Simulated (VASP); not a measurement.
# BaNa2Te2 (I4/mmm) in VASP: relaxation of cell and atoms with PBE

Aim: the relaxation of cell and atoms of BaNa2Te2 with PBE.

All numbers are computed with VASP 6.6.1; they aren't measurements. Logs are shortened: lines on timing, memory, paths and dates and some standing lists are left out, and cuts for length are marked.

**1. The cell of the first run**

It takes space group I4/mmm (No. 139, tetragonal). Conventional cell: a = 4.765 Å, b = 4.765 Å, c = 12.503 Å, α = 90.00°, β = 90.00°, γ = 90.00°. Na (site symmetry -4m2) has 4 Te at 2.84 Å and 4 Na at 3.37 Å within 3.7 Å. Within 4.9 Å of Ba (site symmetry 4/mmm) lie 10 Te at 3.72 to 4.68 Å and 8 Na at 3.93 Å and 4 Ba at 4.77 Å. Within 3.8 Å of Te (site symmetry 4mm) lie 4 Na at 2.84 Å and 1 Te at 3.15 Å and 4 Ba at 3.72 Å.

**2. Relaxation of cell and atoms, PBE**

The input, INCAR:

```
PREC = Accurate ; ENCUT = 600
EDIFF = 1E-6 ; ISMEAR = 0
SIGMA = 0.1 ; LREAL = False
LASPH = True ; NELM = 60
ALGO = Normal ; ISIF = 3
LWAVE = False ; LCHARG = False
GGA = PE ; IBRION = 2
NSW = 90 ; EDIFFG = -0.04
```

The input, KPOINTS:

```
regular mesh
0
Gamma
  6 6 6
```

The input, POSCAR:

```
BaNa2Te2
1.0
   -2.3826220682      2.3826220682      6.2514341393
    2.3826220682     -2.3826220682      6.2514341393
    2.3826220682      2.3826220682     -6.2514341393
Na Ba Te
2 1 2
Direct
    0.2500000000      0.7500000000      0.5000000000
    0.7500000000      0.2500000000      0.5000000000
    0.0000000000      0.0000000000      0.0000000000
    0.6260000000      0.6260000000      0.0000000000
    0.3740000000      0.3740000000      0.0000000000
```

Potentials or basis: VASP PAW PBE potentials, release 64 (Na_pv, Ba_sv, Te).

Run with:

```sh
> cat potpaw_PBE.64/Na_pv/POTCAR potpaw_PBE.64/Ba_sv/POTCAR potpaw_PBE.64/Te/POTCAR > POTCAR
> mpirun -np 1 vasp_std > vasp.out
```

OUTCAR:

```text
PREC = Accurate
   ENCUT = 600
   EDIFF = 1E-6
   ISMEAR = 0
   LREAL = False
   LASPH = True
   NELM = 60
   ISIF = 3
   GGA = PE
   IBRION = 2
   NSW = 90
   EDIFFG = -0.04

 ion  position               nearest neighbor table
   1  0.250  0.750  0.500-   5 2.84   4 2.84   5 2.84   4 2.84
   2  0.750  0.250  0.500-   5 2.84   4 2.84   5 2.84   4 2.84
   3  0.000  0.000  0.000-   4 3.72   4 3.72   4 3.72   5 3.72   4 3.72   5 3.72   5 3.72   5 3.72

   4  0.626  0.626  0.000-   1 2.84   2 2.84   1 2.84   2 2.84   5 3.15   3 3.72   3 3.72   3 3.72
                             3 3.72
   5  0.374  0.374  0.000-   1 2.84   2 2.84   1 2.84   2 2.84   4 3.15   3 3.72   3 3.72   3 3.72
                             3 3.72

  LATTYP: Found a body centered tetragonal cell.
 ALAT       =     4.7652441364
 C/A-ratio  =     2.6237623762

  Lattice vectors:

 A1 = (  -2.3826220682,   2.3826220682,   6.2514341393)
 A2 = (   2.3826220682,  -2.3826220682,   6.2514341393)
 A3 = (   2.3826220682,   2.3826220682,  -6.2514341393)

Analysis of symmetry for initial positions (statically):
=====================================================================
 Subroutine PRICEL returns:
 Original cell was already a primitive cell.

 Routine SETGRP: Setting up the symmetry group for a
 body centered tetragonal supercell.

 Subroutine GETGRP returns: Found 16 space group operations
 (whereof 16 operations were pure point group operations)
 out of a pool of 16 trial point group operations.

The static configuration has the point symmetry D_4h.

Analysis of symmetry for dynamics (positions and initial velocities):
=====================================================================
 Subroutine PRICEL returns:
 Original cell was already a primitive cell.

 Routine SETGRP: Setting up the symmetry group for a
 body centered tetragonal supercell.

 Subroutine GETGRP returns: Found 16 space group operations
 (whereof 16 operations were pure point group operations)
 out of a pool of 16 trial point group operations.

The dynamic configuration has the point symmetry D_4h.

 Subroutine INISYM returns: Found 16 space group operations
 (whereof 16 operations are pure point group operations),
 and found     1 'primitive' translations

----------------------------------------------------------------------------------------

                                     Primitive cell

  volume of cell :     141.9548

  direct lattice vectors                    reciprocal lattice vectors
    -2.382622068  2.382622068  6.251434139     0.000000000  0.209852837  0.079981647
     2.382622068 -2.382622068  6.251434139     0.209852837  0.000000000  0.079981647
     2.382622068  2.382622068 -6.251434139     0.209852837  0.209852837  0.000000000

  length of vectors
     7.101704347  7.101704347  7.101704347     0.224577998  0.224577998  0.296776728

  position of ions in fractional coordinates (direct lattice)
     0.250000000  0.750000000  0.500000000
     0.750000000  0.250000000  0.500000000
     0.000000000  0.000000000  0.000000000
     0.626000000  0.626000000  0.000000000
     0.374000000  0.374000000  0.000000000

  ion indices of the primitive-cell ions
   primitive index   ion index
                 1           1
                 2           2
                 3           3
                 4           4
                 5           5

----------------------------------------------------------------------------------------

 KPOINTS: regular mesh

Automatic generation of k-mesh.
 Grid dimensions read from file:
 generate k-points for:    6    6    6

 Generating k-lattice:

  Cartesian coordinates                     Fractional coordinates (reciprocal lattice)
     0.000000000  0.034975473  0.013330275     0.166666667 -0.000000000  0.000000000
     0.034975473  0.000000000  0.013330275    -0.000000000  0.166666667  0.000000000
     0.034975473  0.034975473  0.000000000     0.000000000  0.000000000  0.166666667

  Length of vectors
     0.037429666  0.037429666  0.049462788

  Shift w.r.t. Gamma in fractional coordinates (k-lattice)
     0.000000000  0.000000000  0.000000000

 Subroutine IBZKPT returns following result:
 ===========================================

 Found     30 irreducible k-points:

 Following reciprocal coordinates:
            Coordinates               Weight
  0.000000  0.000000  0.000000      1.000000
  0.166667  0.000000  0.000000      8.000000
  0.333333  0.000000  0.000000      8.000000
  0.500000  0.000000 -0.000000      4.000000
  0.166667  0.166667 -0.000000      8.000000
  0.333333  0.166667 -0.000000     16.000000
[... 16 lines left out ...]
 -0.333333 -0.333333  0.166667      8.000000
 -0.166667 -0.333333  0.166667      8.000000
 [... further k-points ...]
   k-points           NKPTS =     30   k-points in BZ     NKDIM =     30   number of bands    NBANDS=     22
   number of dos      NEDOS =    301   number of ions     NIONS =      5
   total plane-waves  NPLWV = 216000
   dimension x,y,z NGX =    60 NGY =   60 NGZ =   60
   dimension x,y,z NGXF=   120 NGYF=  120 NGZF=  120
   ions per type =               2   1   2
   NGX,Y,Z   is equivalent  to a cutoff of  14.05, 14.05, 14.05 a.u.
   NGXF,Y,Z  is equivalent  to a cutoff of  28.09, 28.09, 28.09 a.u.
 SYSTEM =  unknown system
   PREC   = accura    normal or accurate (medium, high low for compatibility)
   ISTART =      0    job   : 0-new  1-cont  2-samecut
   ICHARG =      2    charge: 1-file 2-atom 10-const
   ISPIN  =      1    spin polarized calculation?
   LNONCOLLINEAR =      F non collinear calculations
   LSORBIT =      F    spin-orbit coupling
   LASPH  =      T    aspherical Exc in radial PAW
   ENCUT  =  600.0 eV  44.10 Ry    6.64 a.u.  14.18 14.18 14.18*2*pi/ulx,y,z
   NELM   =     60;   NELMIN=  2; NELMDL= -5     # of ELM steps
   EDIFF  = 0.1E-05   stopping-criterion for ELM
   LREAL  =      F    real-space projection
   EDIFFG = -.4E-01   stopping-criterion for IOM
   NSW    =     90    number of steps for IOM
   IBRION =      2    ionic relax: 0-MD 1-quasi-New 2-CG
   NFREE  =      1    steps in history (QN), initial steepest desc. (CG)
   ISIF   =      3    stress and relaxation
   ISYM   =      2    0-nonsym 1-usesym 2-fastsym
   POTIM  = 0.5000    time-step for ionic-motion
   TEBEG  =    0.0;   TEEND  =   0.0 temperature during run
   PSTRESS=    0.0 pullay stress
   NELECT =      36.0000    total number of electrons
   NUPDOWN=      -1.0000    fix difference up-down
   EMIN   =  10.00;   EMAX   =-10.00  energy-range for DOS
   EFERMI =   0.00;   METHOD = LEGACY
   ISMEAR =     0;   SIGMA  =   0.10  broadening in eV -4-tet -1-fermi 0-gaus
   EFERMI_NEDOS =   21; number of points for ismear=-14 and -15
   IALGO  =     38    algorithm
   IMIX   =      4    mixing-type and parameters
     AMIX     =   0.40;   BMIX     =  1.00
     AMIX_MAG =   1.60;   BMIX_MAG =  1.00
  volume/ion in A,a.u.               =      28.39       191.59
  Fermi-wavevector in a.u.,A,eV,Ry     =   1.036237  1.958204 14.609755  1.073787
  Thomas-Fermi vector in A             =   2.170618
   LORBIT       =      0    0 simple, 1 ext, 2 COOP (PROOUT), +10 PAW based schemes
   GGA     = PE    functional components
   LHFCALC =     F    Hartree Fock is set to
   AEXX    =    0.0000 exact exchange contribution
   IVDW    =     0    specifies the selected vdW correction
   LEPSILON=     F    determine dielectric tensor
   LRPA    =     F    only Hartree local field effects (RPA)
 conjugate gradient relaxation of ions
 non-spin polarized calculation
 Gauss-broadening in eV      SIGMA  =   0.10
  energy-cutoff  :      600.00
  volume of cell :      141.95
 maximum number of plane-waves:      4793
 NGX is ok and might be reduce to    60

--------------------------------------- Ionic step        1  -------------------------------------------

 number of electron      35.9999995 magnetization

 Free energy of the ion-electron system (eV)
  ---------------------------------------------------
  ext. energy  EPLUGINS =         0.00000000
  ---------------------------------------------------
  free energy    TOTEN  =       -15.26539079 eV

  energy without entropy =      -15.26458466  energy(sigma->0) =      -15.26498773

 E-fermi :   4.7749     XC(G=0):  -8.9111

 val. band max:        4.6735811072   @ k =  -0.1667   0.1667   0.0000
 cond. band min:       4.8397783457   @ k =   0.5000   0.5000   0.5000
 fundamental gap:      0.1661972385
 Fermi energy:         4.7748664653

 k-point     1 :       0.0000    0.0000    0.0000
  band No.  band energies     occupation
      1     -24.0780      2.00000
      2     -19.3507      2.00000
      3     -19.3425      2.00000
      4     -19.3425      2.00000
      5     -19.3299      2.00000
      6     -19.2872      2.00000
[... 574 lines left out ...]
      6     -19.2920      2.00000
[... 14 lines left out ...]
     21       7.0924      0.00000
     22       7.4648      0.00000

 [... further k-points ...]

------------------------ aborting loop because EDIFF is reached ----------------------------------------

  FORCE on cell =-STRESS in cart. coord.  units (eV):
  Direction    XX          YY          ZZ          XY          YZ          ZX
  --------------------------------------------------------------------------------------
  -------------------------------------------------------------------------------------
  Total        4.4274332      4.4274332     10.9721649      0.0000000     -0.0000000      0.0000000
  in kB       49.9703778     49.9703778    123.8377173      0.0000000     -0.0000000      0.0000000
  external PRESSURE =      74.5928243 kB  Pullay stress =       0.0000000 kB
[... 297 lines left out ...]
  energy  without entropy=      -16.6156755190  energy(sigma->0) =      -16.61567552

--------------------------------------- Ionic step        9  -------------------------------------------

 number of electron      35.9999987 magnetization

 Free energy of the ion-electron system (eV)
  ---------------------------------------------------
  ext. energy  EPLUGINS =         0.00000000
  ---------------------------------------------------
  free energy    TOTEN  =       -16.62081738 eV

  energy without entropy =      -16.62081738  energy(sigma->0) =      -16.62081738

 E-fermi :   2.7894     XC(G=0):  -8.1182

 val. band max:        2.3613626427   @ k =   0.0000   0.0000   0.0000
 cond. band min:       4.0043024154   @ k =   0.5000   0.5000   0.5000
 fundamental gap:      1.6429397727
 Fermi energy:         2.7894189025

 k-point     1 :       0.0000    0.0000    0.0000
  band No.  band energies     occupation
      1     -25.5695      2.00000
      2     -21.1327      2.00000
      3     -21.1327      2.00000
      4     -21.0704      2.00000
      5     -21.0703      2.00000
      6     -21.0703      2.00000
[... 574 lines left out ...]
      6     -21.0690      2.00000
[... 14 lines left out ...]
     21       5.2652      0.00000
     22       6.2264      0.00000

 [... further k-points ...]

------------------------ aborting loop because EDIFF is reached ----------------------------------------

  FORCE on cell =-STRESS in cart. coord.  units (eV):
  Direction    XX          YY          ZZ          XY          YZ          ZX
  --------------------------------------------------------------------------------------
  -------------------------------------------------------------------------------------
  Total       -0.0030859     -0.0030859     -0.1266338      0.0000000      0.0000000      0.0000000
  in kB       -0.0287763     -0.0287763     -1.1808904      0.0000000      0.0000000      0.0000000
  external PRESSURE =      -0.4128143 kB  Pullay stress =       0.0000000 kB
[... 20 lines left out ...]
  FREE ENERGIE OF THE ION-ELECTRON SYSTEM (eV)
  ---------------------------------------------------
  free  energy   TOTEN  =       -16.6208173774 eV

  energy  without entropy=      -16.6208173774  energy(sigma->0) =      -16.62081738

 reached required accuracy - stopping structural energy minimisation
```

Run time: 30 min. Hardware: 1 thread of Oxide Virtual Turin-like, shared host; peak memory 0.54 GiB.

Results:

| Item | Value |
| --- | --- |
| Free energy | -16.6208 eV |
| Relaxed volume | 34.36 Å³/atom |
| Relaxed cell | a = 8.657 Å, b = 8.657 Å, c = 8.657 Å, α = 148.98°, β = 148.98°, γ = 44.44° |
| Space group after relaxing (to 0.1 Å) | I4/mmm (No. 139) |
| Energy gained by relaxing | 271.1 meV/atom |
| Ionic steps | 9 |
| Pressure after relaxing | 0.0 GPa |
| Largest force after relaxing | 0.024 eV/Å |
| Band gap on the k mesh | 1.64 eV (least direct gap 1.68 eV) |

Forces in eV/Å, atoms in the order of the input:
```
Na   0.000  0.000  0.000
Na   0.000  0.000  0.000
Ba   0.000  0.000  0.000
Te   0.000  0.000 -0.024
Te   0.000  0.000  0.024
```

Stress tensor (GPa, compression positive):
```
 0.00  0.00  0.00
 0.00  0.00  0.00
 0.00  0.00 -0.12
```

The path:
```
step  energy change (eV)  largest force (eV/Å)  pressure (GPa)  volume (Å³)
   1              0.0000                0.4563            7.46       141.95
   2             -0.8704                0.0174            0.55       170.68
   3             -0.9196                0.0300           -0.60       179.21
   4             -0.9219                0.0401           -0.93       182.11
   5             -1.1030                0.2625           -0.73       180.38
   6             -1.2817                0.5741           -0.17       175.31
   7             -1.3234                0.3930           -0.10       173.57
   8             -1.3503                0.0867            0.09       170.84
   9             -1.3554                0.0239           -0.04       171.81
```

Final structure:
```
CELL_PARAMETERS angstrom
-2.31508 2.31508 8.01417
2.31508 -2.31508 8.01417
2.31508 2.31508 -8.01417
ATOMIC_POSITIONS crystal
Na 0.25000 0.75000 0.50000
Na 0.75000 0.25000 0.50000
Ba 0.00000 0.00000 0.00000
Te 0.62115 0.62115 0.00000
Te 0.37885 0.37885 0.00000
```

Levels at points of the mesh, in eV from the valence-band top:
```csv
k point,band 14,band 15,band 16,band 17,band 18,band 19,band 20,band 21,band 22
"(0.00, 0.00, 0.00)",-0.59,-0.59,-0.37,-0.37,0.00,1.68,1.84,3.25,3.33
"(0.50, 0.00, 0.00)",-2.13,-1.43,-0.67,-0.61,-0.07,1.99,3.16,3.60,3.80
"(0.50, 0.50, 0.00)",-1.94,-1.91,-1.73,-1.52,-0.30,1.96,3.38,3.73,3.96
"(0.50, 0.50, 0.50)",-1.50,-0.55,-0.55,-0.41,-0.41,1.64,2.04,3.47,4.03
```

Caveat: the volume moved by over 15 % at a fixed basis, so the end points are rough; spin-orbit coupling is left out, which moves the levels of the heavy elements. A k mesh can miss the band edges.
